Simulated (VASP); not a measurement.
# Ge30Bi (a cell with a defect) in VASP: single point with PBEsol

Aim: the single point of Ge30Bi (a cell with a defect) with PBEsol.

Program: VASP 6.6.1. These are calculated values, not measurements. Logs are shortened: lines on timing, memory, paths and dates and some standing lists are left out, and cuts for length are marked.

## Step 1: The cell of the first run

The cell holds a defect, 31 atoms: a = 9.824 Å, b = 9.824 Å, c = 9.824 Å, α = 109.47°, β = 109.47°, γ = 109.47°.

## Step 2: Single point, PBEsol, collinear spin

The input, INCAR:

```
SYSTEM = Ge30Bi
ALGO     = Normal         ! electronic algorithm
EDIFF    = 1E-6           ! SCF threshold, eV
ENCUT    = 410            ! plane-wave cutoff, eV
GGA      = PS             ! functional
GGA_COMPAT= .FALSE.      
ISIF     = 2              ! what is computed and relaxed
ISMEAR   = -1             ! smearing method
ISPIN    = 2              ! spin polarisation
LASPH    = .TRUE.         ! aspherical terms in the spheres
LCHARG   = .FALSE.        ! write CHGCAR
LORBIT   = 11             ! projections on sites
LREAL    = Auto         
LWAVE    = .FALSE.        ! write WAVECAR
MAGMOM   = 0 0.01 0.01 0.02 0.01 0 0.02 -0.02 0 0.01 0.11 0.01 0.01 -0.01 0.11 0.01 0.01 0.02 0.01 0 -0.01 0.02 0.03 0 0.01 0.02 0.01 -0.01 0.02 0.03 0.01 ! initial moments
NBANDS   = 242            ! bands
NELM     = 200            ! most SCF steps
NUPDOWN  = 1.0            ! fixed moment
PREC     = Accurate       ! precision mode
SIGMA    = 0.01           ! smearing width, eV
```

The input, KPOINTS:

```
Automatic mesh
0
Gamma
  1 1 1
  0.25 0.25 0.25
```

The input, POSCAR:

```
Ge30Bi
1.0
   -5.6721686400      5.6721686400      5.6721686400
    5.6721686400     -5.6721686400      5.6721686400
    5.6721686400      5.6721686400     -5.6721686400
Ge Bi
30 1
Direct
   -0.0034382700     -0.0024904900     -0.0026723400
   -0.0000752100      0.2476655500      0.7496134900
   -0.0033952400      0.4999503800      0.5010814600
   -0.0039132400      0.7479845000      0.2490869500
    0.2463273500     -0.0036790200      0.7494380000
    0.2507744400      0.2481328300      0.5007664600
    0.2483170100      0.7479793800     -0.0031456600
    0.5027232900     -0.0059014800      0.5034950900
    0.5000037700      0.2481327000      0.2515498400
    0.5003155800      0.4999515500     -0.0026358800
    0.4992092700      0.7522302100      0.7300163900
    0.7486703600     -0.0036876400      0.2470793400
    0.7488479700      0.2476700000      0.0007021300
    0.7466593400      0.4986957300      0.7474184100
    0.7292655300      0.7522286500      0.4999773500
   -0.0074343500     -0.0061890000      0.7446465900
   -0.0021502700      0.2476247900      0.4980373500
   -0.0062247400      0.4989098700      0.2509926100
   -0.0021811000      0.7475008800     -0.0014092700
    0.2493206700     -0.0060994900      0.5004641900
    0.2476980100      0.2411647400      0.2484653100
    0.2502212600      0.4988962500     -0.0054678200
    0.2518554300      0.7486829700      0.7474314800
    0.4997068900     -0.0061011600      0.2500938800
    0.4972710400      0.2476334800     -0.0013742300
    0.4990952100      0.5034210800      0.7465679300
    0.7438761600     -0.0061936600     -0.0066811700
    0.7497598200      0.2476844400      0.7505301000
    0.7458131800      0.5034183900      0.4998567400
    0.7466672100      0.7486801900      0.2526157300
    0.3105994100      0.5606172700      0.3113628700
```

Potentials or basis: VASP PAW PBE potentials, release 64 (Ge_d, Bi_d).

Launch:

```bash
> cat potpaw_PBE.64/Ge_d/POTCAR potpaw_PBE.64/Bi_d/POTCAR > POTCAR
> mpirun -np 1 vasp_std > vasp.out
```

OUTCAR:

```text
SYSTEM = Ge30Bi
   EDIFF = 1E-6
   ENCUT = 410
   GGA = PS
   ISIF = 2
   ISMEAR = -1
   ISPIN = 2
   LASPH = .TRUE.
   LORBIT = 11
   LREAL = Auto
   NELM = 200
   NUPDOWN = 1.0
   PREC = Accurate

 ion  position               nearest neighbor table
   1  0.997  0.998  0.997-  21 2.44  27 2.46  16 2.46  19 2.46
   2  1.000  0.248  0.750-  22 2.45  16 2.45  28 2.46  17 2.46
   3  0.997  0.500  0.501-  18 2.44  23 2.46  29 2.47  17 2.47
   4  0.996  0.748  0.249-  18 2.45  20 2.46  30 2.46  19 2.47
   5  0.246  0.996  0.749-  23 2.45  20 2.45  25 2.46  16 2.47
   6  0.251  0.248  0.501-  21 2.45  26 2.46  17 2.47  20 2.49
   7  0.248  0.748  0.997-  22 2.45  24 2.46  23 2.46  19 2.47
   8  0.503  0.994  0.503-  28 2.45  20 2.48  24 2.48
   9  0.500  0.248  0.252-  21 2.45  29 2.46  25 2.47  24 2.49
  10  0.500  0.500  0.997-  22 2.44  30 2.46  26 2.47  25 2.47
  11  0.499  0.752  0.730-  27 2.46  23 2.48  26 2.50  31 3.37
  12  0.749  0.996  0.247-  30 2.45  24 2.45  17 2.46  27 2.47
  13  0.749  0.248  0.001-  18 2.45  27 2.45  28 2.46  25 2.46
  14  0.747  0.499  0.747-  29 2.45  26 2.45  19 2.46  28 2.49
[... 14 lines left out ...]
  29  0.746  0.503  0.500-  14 2.45   9 2.46   3 2.47  15 2.50
  30  0.747  0.749  0.253-  12 2.45  10 2.46   4 2.46  15 2.48
  31  0.311  0.561  0.311-  18 2.77  22 2.77  21 2.79  11 3.37  15 3.37

  LATTYP: Found a body centered cubic cell.
 ALAT       =    11.3443372800

  Lattice vectors:

 A1 = (  -5.6721686400,   5.6721686400,   5.6721686400)
 A2 = (   5.6721686400,  -5.6721686400,   5.6721686400)
 A3 = (   5.6721686400,   5.6721686400,  -5.6721686400)

Analysis of symmetry for initial positions (statically):
=====================================================================
 Subroutine PRICEL returns:
 Original cell was already a primitive cell.

 Routine SETGRP: Setting up the symmetry group for a
 body centered cubic supercell.

 Subroutine GETGRP returns: Found  1 space group operations
 (whereof  1 operations were pure point group operations)
 out of a pool of 48 trial point group operations.

The static configuration has the point symmetry C_1 .

Analysis of symmetry for dynamics (positions and initial velocities):
=====================================================================
 Subroutine PRICEL returns:
 Original cell was already a primitive cell.

 Routine SETGRP: Setting up the symmetry group for a
 body centered cubic supercell.

 Subroutine GETGRP returns: Found  1 space group operations
 (whereof  1 operations were pure point group operations)
 out of a pool of 48 trial point group operations.

The dynamic configuration has the point symmetry C_1 .

Analysis of structural, dynamic, and magnetic symmetry:
=====================================================================
 Subroutine PRICEL returns:
 Original cell was already a primitive cell.

 Routine SETGRP: Setting up the symmetry group for a
 body centered cubic supercell.

 Subroutine GETGRP returns: Found  1 space group operations
 (whereof  1 operations were pure point group operations)
 out of a pool of 48 trial point group operations.

The overall configuration has the point symmetry C_1 .

 Subroutine INISYM returns: Found  1 space group operations
 (whereof  1 operations are pure point group operations),
 and found     1 'primitive' translations

----------------------------------------------------------------------------------------

                                     Primitive cell

  volume of cell :     729.9740

  direct lattice vectors                    reciprocal lattice vectors
    -5.672168640  5.672168640  5.672168640     0.000000000  0.088149706  0.088149706
     5.672168640 -5.672168640  5.672168640     0.088149706  0.000000000  0.088149706
     5.672168640  5.672168640 -5.672168640     0.088149706  0.088149706  0.000000000

  length of vectors
     9.824484274  9.824484274  9.824484274     0.124662510  0.124662510  0.124662510

  position of ions in fractional coordinates (direct lattice)
     0.996561730  0.997509510  0.997327660
     0.999924790  0.247665550  0.749613490
     0.996604760  0.499950380  0.501081460
     0.996086760  0.747984500  0.249086950
     0.246327350  0.996320980  0.749438000
     0.250774440  0.248132830  0.500766460
[... 23 lines left out ...]
     0.746667210  0.748680190  0.252615730
     0.310599410  0.560617270  0.311362870

  ion indices of the primitive-cell ions
   primitive index   ion index
                 1           1
                 2           2
                 3           3
                 4           4
                 5           5
                 6           6
[... 23 lines left out ...]
                30          30
                31          31

----------------------------------------------------------------------------------------

 KPOINTS: Automatic mesh

Automatic generation of k-mesh.
 Grid dimensions read from file:
 generate k-points for:    1    1    1

 Generating k-lattice:

  Cartesian coordinates                     Fractional coordinates (reciprocal lattice)
     0.000000000  0.088149706  0.088149706     1.000000000  0.000000000  0.000000000
     0.088149706  0.000000000  0.088149706     0.000000000  1.000000000  0.000000000
     0.088149706  0.088149706  0.000000000     0.000000000  0.000000000  1.000000000

  Length of vectors
     0.124662510  0.124662510  0.124662510

  Shift w.r.t. Gamma in fractional coordinates (k-lattice)
     0.250000000  0.250000000  0.250000000

 Subroutine IBZKPT returns following result:
 ===========================================

 Found      1 irreducible k-points:

 Following reciprocal coordinates:
            Coordinates               Weight
  0.250000  0.250000  0.250000      2.000000
   k-points           NKPTS =      1   k-points in BZ     NKDIM =      1   number of bands    NBANDS=    242
   number of dos      NEDOS =    301   number of ions     NIONS =     31
   total plane-waves  NPLWV = 343000
   dimension x,y,z NGX =    70 NGY =   70 NGZ =   70
   dimension x,y,z NGXF=   140 NGYF=  140 NGZF=  140
   ions per type =              30   1
   NGX,Y,Z   is equivalent  to a cutoff of  11.85, 11.85, 11.85 a.u.
   NGXF,Y,Z  is equivalent  to a cutoff of  23.69, 23.69, 23.69 a.u.
 SYSTEM =  Ge30Bi
   PREC   = accura    normal or accurate (medium, high low for compatibility)
   ISTART =      0    job   : 0-new  1-cont  2-samecut
   ICHARG =      2    charge: 1-file 2-atom 10-const
   ISPIN  =      2    spin polarized calculation?
   LNONCOLLINEAR =      F non collinear calculations
   LSORBIT =      F    spin-orbit coupling
   LASPH  =      T    aspherical Exc in radial PAW
   ENCUT  =  410.0 eV  30.13 Ry    5.49 a.u.  16.22 16.22 16.22*2*pi/ulx,y,z
   NELM   =    200;   NELMIN=  2; NELMDL= -5     # of ELM steps
   EDIFF  = 0.1E-05   stopping-criterion for ELM
   LREAL  =      T    real-space projection
   EDIFFG = 0.1E-04   stopping-criterion for IOM
   NSW    =      0    number of steps for IOM
   IBRION =     -1    ionic relax: 0-MD 1-quasi-New 2-CG
   NFREE  =      0    steps in history (QN), initial steepest desc. (CG)
   ISIF   =      2    stress and relaxation
   ISYM   =      2    0-nonsym 1-usesym 2-fastsym
   POTIM  = 0.5000    time-step for ionic-motion
   TEBEG  =    0.0;   TEEND  =   0.0 temperature during run
   PSTRESS=    0.0 pullay stress
   NELECT =     435.0000    total number of electrons
   NUPDOWN=       1.0000    fix difference up-down
   EMIN   =  10.00;   EMAX   =-10.00  energy-range for DOS
   EFERMI =   0.00;   METHOD = LEGACY
   ISMEAR =    -1;   SIGMA  =   0.01  broadening in eV -4-tet -1-fermi 0-gaus
   EFERMI_NEDOS =   21; number of points for ismear=-14 and -15
   IALGO  =     38    algorithm
   IMIX   =      4    mixing-type and parameters
     AMIX     =   0.40;   BMIX     =  1.00
     AMIX_MAG =   1.60;   BMIX_MAG =  1.00
  volume/ion in A,a.u.               =      23.55       158.91
  Fermi-wavevector in a.u.,A,eV,Ry     =   1.377639  2.603360 25.822353  1.897889
  Thomas-Fermi vector in A             =   2.502774
   LORBIT       =     11    0 simple, 1 ext, 2 COOP (PROOUT), +10 PAW based schemes
   GGA     = PS    functional components
   LHFCALC =     F    Hartree Fock is set to
   AEXX    =    0.0000 exact exchange contribution
   IVDW    =     0    specifies the selected vdW correction
   LEPSILON=     F    determine dielectric tensor
   LRPA    =     F    only Hartree local field effects (RPA)
 spin polarized calculation
  energy-cutoff  :      410.00
  volume of cell :      729.97
 maximum number of plane-waves:     13868
 NGX is ok and might be reduce to    64
   NGX = 33   NGY = 33   NGZ = 33

 number of electron     435.0000116 magnetization       0.9999792

 Free energy of the ion-electron system (eV)
  ---------------------------------------------------
  ext. energy  EPLUGINS =         0.00000000
  ---------------------------------------------------
  free energy    TOTEN  =      -146.63758818 eV

  energy without entropy =     -146.63671571  energy(sigma->0) =     -146.63715194

 E-fermi :   4.6207     XC(G=0): -10.0008

 val. band max:        4.6585750273   @ k =   0.2500   0.2500   0.2500
 cond. band min:       4.7565837638   @ k =   0.2500   0.2500   0.2500
 fundamental gap:      0.0980087364
 Fermi energy:         4.7075793955

 spin component 1

 k-point     1 :       0.2500    0.2500    0.2500
  band No.  band energies     occupation
      1     -20.1779      1.00000
      2     -20.1631      1.00000
      3     -20.1609      1.00000
      4     -20.1065      1.00000
      5     -20.0995      1.00000
      6     -20.0669      1.00000
[... 221 lines left out ...]
    228       6.1165      0.00000
    229       6.1201      0.00000
 Fermi energy:         4.6206787508

 spin component 2

 k-point     1 :       0.2500    0.2500    0.2500
  band No.  band energies     occupation
      1     -20.1805      1.00000
      2     -20.1709      1.00000
      3     -20.1668      1.00000
      4     -20.1080      1.00000
      5     -20.1012      1.00000
      6     -20.0670      1.00000
[... 221 lines left out ...]
    228       6.1380      0.00000
    229       6.1405      0.00000
 [bands above 229 left out]

------------------------ aborting loop because EDIFF is reached ----------------------------------------

  FORCE on cell =-STRESS in cart. coord.  units (eV):
  Direction    XX          YY          ZZ          XY          YZ          ZX
  --------------------------------------------------------------------------------------
  -------------------------------------------------------------------------------------
  Total       -1.2831103     -2.9920148     -1.2866329      1.8724347      1.8753096     -0.8009547
  in kB       -2.8162239     -6.5669985     -2.8239555      4.1096975      4.1160077     -1.7579686
  external PRESSURE =      -4.0690593 kB  Pullay stress =       0.0000000 kB

 VOLUME and BASIS-vectors are now :
 -----------------------------------------------------------------------------
  energy-cutoff  :      410.00
  volume of cell :      729.97
      direct lattice vectors                 reciprocal lattice vectors
    -5.672168640  5.672168640  5.672168640     0.000000000  0.088149706  0.088149706
     5.672168640 -5.672168640  5.672168640     0.088149706  0.000000000  0.088149706
     5.672168640  5.672168640 -5.672168640     0.088149706  0.088149706  0.000000000

 POSITION                                       TOTAL-FORCE (eV/Angst)
 -----------------------------------------------------------------------------------
      5.66239      5.65163      5.65370        -0.001121      0.009921     -0.000514
     -0.01501      8.51888      2.82461        -0.002250      0.000429      0.008077
      0.02511      5.65933      5.64649        -0.007961      0.001306      0.011375
      0.00559      2.82014      8.47980        -0.006960      0.010006      0.000257
      8.50503     -0.00315      2.79757        -0.010845      0.005459      0.003536
      2.82545      2.85542     -0.01055         0.005580     -0.012348      0.016370
[... 23 lines left out ...]
      1.44430      1.42146      7.04898        -0.000726     -0.022475      0.004540
      3.18425      0.34796      3.17559        -0.042542     -0.045805     -0.043111
 -----------------------------------------------------------------------------------
    total drift:                                0.004519     -0.000549      0.012164

  FREE ENERGIE OF THE ION-ELECTRON SYSTEM (eV)
  ---------------------------------------------------
  free  energy   TOTEN  =      -146.6375881766 eV

  energy  without entropy=     -146.6367157129  energy(sigma->0) =     -146.63715194

 total charge

# of ion       s       p       d       tot
------------------------------------------
    1        1.112   1.272  10.023  12.407
    2        1.111   1.274  10.023  12.408
    3        1.117   1.258  10.023  12.398
    4        1.116   1.263  10.023  12.402
    5        1.114   1.274  10.022  12.410
    6        1.118   1.251  10.021  12.390
[... 23 lines left out ...]
   30        1.118   1.260  10.022  12.401
   31        1.550   1.369   9.918  12.838
--------------------------------------------------
tot         35.223  38.728 310.506 384.458

 magnetization (x)

# of ion       s       p       d       tot
------------------------------------------
    1       -0.000  -0.003   0.001  -0.003
    2       -0.000   0.006   0.000   0.006
    3        0.002   0.014   0.002   0.018
    4        0.002   0.021   0.001   0.025
    5        0.002   0.014   0.001   0.017
    6       -0.001  -0.000   0.000  -0.001
[... 23 lines left out ...]
   30        0.003   0.032   0.002   0.037
   31        0.000   0.013   0.005   0.018
--------------------------------------------------
tot          0.095   0.475   0.035   0.605
```

It took 25 min on 1 thread of Intel Xeon 8259CL, shared host; peak memory 1 GiB.

What came out:

```
Free energy                                           : -146.6376 eV
Pressure                                              : -0.4 GPa
Largest force                                         : 0.114 eV/Å
Net moment                                            : 1.00 μB per cell
Site moments                                          : Ge -0.00, +0.01, +0.02, +0.03, -0.02, +0.13, -0.01, +0.00, +0.04 (each value once); Bi +0.02 μB
Valence electrons inside the program's atomic spheres : Ge 12.41, 12.40, 12.39, 12.28, 12.30, 12.38 (each value once); Bi 12.84
```

Forces on the atoms (eV/Å):
```
Ge  -0.001  0.010 -0.001
Ge  -0.002  0.000  0.008
Ge  -0.008  0.001  0.011
Ge  -0.007  0.010  0.000
Ge  -0.011  0.005  0.004
Ge   0.006 -0.012  0.016
Ge   0.001  0.011 -0.007
Ge   0.061 -0.075  0.061
Ge   0.016 -0.012  0.006
Ge   0.012  0.003 -0.009
Ge   0.050  0.059 -0.060
Ge   0.005  0.006 -0.011
Ge   0.008  0.001 -0.002
Ge   0.009 -0.013  0.009
Ge  -0.061  0.059  0.050
Ge   0.006 -0.004 -0.002
Ge   0.002  0.002 -0.001
Ge   0.037 -0.013 -0.011
Ge   0.001 -0.005  0.003
Ge  -0.002  0.008 -0.016
Ge  -0.014  0.040 -0.013
Ge  -0.011 -0.013  0.038
Ge   0.006 -0.023 -0.002
Ge  -0.017  0.007 -0.002
Ge  -0.002  0.002  0.002
Ge  -0.023  0.008 -0.006
Ge  -0.002 -0.004  0.007
Ge  -0.010  0.002 -0.010
Ge  -0.006  0.008 -0.024
Ge  -0.001 -0.022  0.005
Bi  -0.043 -0.046 -0.043
```

Stress tensor (GPa, compression positive):
```
-0.28  0.41 -0.18
 0.41 -0.66  0.41
-0.18  0.41 -0.28
```

Caveat: the k points lie up to 0.78 Å⁻¹ apart; the PAW data sets were made with another functional, which shifts forces and pressure a little; spin-orbit coupling is left out, which moves the levels of the heavy elements; the total moment is fixed, so each spin has its own Fermi level and the state may be an excited one.
